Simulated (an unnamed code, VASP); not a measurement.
# One calculation of ZnCd3Se2S2, two programs

```
Zn Cd Se S
1.0
     3.90542    0.00000    0.00000
    -1.95271    3.38219    0.00000
     0.00000    0.00000   12.92712
Zn Cd Se S
1 3 2 2
Cartesian
  0.0000 0.0000 8.0894
  1.9527 1.1274 4.8734
  1.9527 1.1274 1.6305
  0.0000 0.0000 11.1410
  0.0000 2.2548 6.6699
  0.0000 2.2548 -0.0345
  0.0000 0.0000 3.3101
  1.9527 1.1274 9.5650
```

Alike in both runs: functional PBE; k mesh 4 × 4 × 1; occupations gaussian, width 0.15 eV; no spin polarisation.

The unnamed code relaxed the structure, and its values are those at the end. VASP's run is a single point on that final structure, the one shown.

|  | VASP | unnamed code |
| --- | --- | --- |
| version | VASP 6.6.1 | unnamed code |
| potentials or method | VASP PAW PBE potentials, release 64 (Zn, Cd, Se, S) | scalar-relativistic, plane waves, PAW |
| plane-wave cutoff (eV) | 500 | 420 |
| valence electrons in the cell | 72 | 116 |

|  | VASP | unnamed code | unnamed code less VASP |
| --- | --- | --- | --- |
| gap on the k mesh at the Fermi level (eV) | 0.24 | 0.24 | +0.006 |
| least direct gap on the mesh (eV) | 0.24 | 0.24 | +0.006 |
| pressure (GPa) | 0.4 | 0.1 | -0.32 |
| rms of the force components (eV/Å) | 0.035 | 0.031 | -0.0044 |

With one functional, cell and mesh, what is left measures potentials, basis and numerics. VASP's potentials hold 72 valence electrons a cell and the unnamed code's 116, so a difference there can come from the potentials and not from the codes.

The k mesh is coarse, so the values compare programs but aren't converged.

Cost of the runs:

|  | unnamed code | VASP |
| --- | --- | --- |
| wall time | 31 s | not given |
| run on | 1 thread | 1 core |
| processor | Intel Xeon 6975P-C (Granite Rapids) | Intel Xeon 8481C |
| launch command | `dft run input.yaml --threads 1 --pin off --max-ram 2560MiB --backend cpu --events-out ev --progress --plain --runs-dir out` | `mpirun -np 1 vasp_std > vasp.out` |

Each run was timed once on a shared host, so it is rough. The unnamed code's time covers its whole relaxation, of 10 steps. The unnamed code was a development build.
